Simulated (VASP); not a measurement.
Runs of VASP 6.6.1 on TiPt3. The structure is that of space group Pm-3m (No. 221), or close to it. The cells are those of the table. 

| cell | k mesh | cutoff (eV) | further INCAR settings | second try | gap on the mesh (eV) | pressure (GPa) |
| --- | --- | --- | --- | --- | --- | --- |
| a = 3.782, b = 3.782, c = 4.024 Å, 4 atoms | 14 × 14 × 14 | 520 | ALGO = Fast; EDIFF = 1e-06; NBANDS = 29 | - | none | 8.8 |
| a = 3.841, b = 3.841, c = 3.963 Å, 4 atoms | 14 × 14 × 14 | 520 | ALGO = Fast; EDIFF = 1e-06; NBANDS = 29 | - | none | 3.7 |
| a = 3.841, b = 3.841, c = 3.934 Å, 4 atoms | 14 × 14 × 14 | 520 | ALGO = Fast; EDIFF = 1e-06; NBANDS = 29 | - | none | (b) |
| a = 3.782, b = 3.782, c = 3.970 Å, 4 atoms | 14 × 14 × 14 | 550 | ALGO = All; EDIFF = 1e-06; NBANDS = 29 | not_converged | none | (a) |
| a = 3.897 Å, 4 atoms | 12 × 12 × 12 | 550 | ALGO = All; EDIFF = 1e-06; NBANDS = 29 | not_converged | none | 0.2 |

Alike in all rows: task single point; level PBEsol; potentials or basis VASP PAW PBE potentials, release 64 (Ti_sv, Pt); no spin polarisation; smearing gaussian 0.1 eV.

**Question.** Estimate the missing entries.

**Answer.** (a) 12.9; (b) 5.8.

Caveats: the PAW data sets were made with another functional, which shifts forces and pressure a little; spin-orbit coupling is left out, which moves the levels of the heavy elements; the stress differs along the axes, from -0 to 13 GPa (at least some runs); the stress differs along the axes, from -0 to 6 GPa (at least some runs); the cell stands under pressure (at least some runs); the stress differs along the axes, from 6 to 16 GPa (at least some runs).

A k mesh can miss the band edges, and the runs leave out spin-orbit coupling on Pt.

A gap of «none» marks levels without a gap at the run's occupations.

Cost: 5 timed runs behind this (PBEsol single point; inputs of 4 atoms) took 34 s to 33 min of wall time each (median 24 min), on 1 to 4 MPI ranks of various AMD EPYC and Intel Xeon processors. Launch command of the longest: `mpirun -np 1 vasp_std > vasp.out`. The hosts were shared with other jobs, which can slow a run.
